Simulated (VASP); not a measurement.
Crystal: HoSiI4.

```
Ho Si I
1.0
     7.37084    0.00000    0.00000
     0.00000    4.26118    0.00000
    -0.97230    0.00000    7.60004
Ho Si I
1 1 4
Direct
  0.50000 0.50000 0.50000
  0.00000 0.00000 0.00000
  0.26403 0.00000 0.63675
  0.74459 0.50000 0.85981
  0.25541 0.50000 0.14019
  0.73597 0.00000 0.36325
```

The cell was generated, and may not be a known phase.

```yaml
Program: VASP 6.6.1
Task: relaxation of cell and atoms
Functional: PBE
Potentials_or_basis: VASP PAW PBE potentials, release 64 (Ho_3, Si, I), 4f in core
Cutoff: 500 eV
k_mesh: 4 × 8 × 4
Occupations: gaussian, width 0.1 eV
Spin: no spin polarisation
```

At the start: pressure 0.0 GPa; volume 39.78 Å³/atom.

How do energy, volume and symmetry change on relaxing?

Over 49 steps the energy falls by 10.3 meV/atom and the volume is 44.60 Å³/atom (+12.1 %); space group P2/m (No. 10, to 0.1 Å) before and after.

The path:
```tsv
step	energy change (eV)	largest force (eV/Å)	pressure (GPa)	volume (Å³)
1	0.0000	0.0365	0.04	238.71
3	-0.0044	0.0998	0.00	239.49
5	-0.0079	0.0398	0.20	240.31
7	-0.0108	0.0662	0.00	243.66
9	-0.0111	0.0784	-0.09	245.37
11	-0.0160	0.0697	-0.02	248.13
13	-0.0172	0.1198	0.04	250.23
15	-0.0249	0.0446	-0.07	257.72
17	-0.0257	0.0434	-0.07	260.42
19	-0.0287	0.0445	0.15	260.99
21	-0.0305	0.0405	-0.01	264.02
23	-0.0312	0.0299	-0.01	264.58
25	-0.0316	0.0334	0.01	264.65
27	-0.0332	0.0693	0.15	264.61
29	-0.0335	0.0686	0.14	264.81
31	-0.0348	0.0655	0.09	265.72
33	-0.0372	0.0638	-0.10	269.29
35	-0.0411	0.0668	-0.10	270.59
37	-0.0420	0.0840	-0.12	271.45
39	-0.0490	0.1002	0.18	268.28
41	-0.0514	0.1366	-0.18	270.49
43	-0.0552	0.0959	-0.05	269.59
45	-0.0599	0.0551	-0.09	269.13
47	-0.0618	0.0235	0.06	267.16
49	-0.0620	0.0088	0.01	267.62
```

Final structure:
```
CELL_PARAMETERS angstrom
8.52974 0.00000 -1.16174
0.00000 4.29990 0.00000
-2.38052 0.00000 7.62087
ATOMIC_POSITIONS crystal
Ho 0.50000 0.50000 0.50000
Si 0.00000 0.00000 0.00000
I 0.29003 0.00000 0.57526
I 0.74195 0.50000 0.91274
I 0.25805 0.50000 0.08726
I 0.70997 0.00000 0.42474
```

Caveat: a cell axis changed by over 15 % at a fixed basis, so the end point is rough; an odd number of electrons without spin polarisation forces a metal; a magnetic or distorted state may lie lower; the run has no spin polarisation.

Run time: the PBE cell relaxation behind this (6 atoms in its input) took 1.8 h of wall time on one MPI rank of Intel Xeon Platinum 8488C (Sapphire Rapids). Launch command: `mpirun -np 1 vasp_std > vasp.out`. The host was shared, so the time is rough.
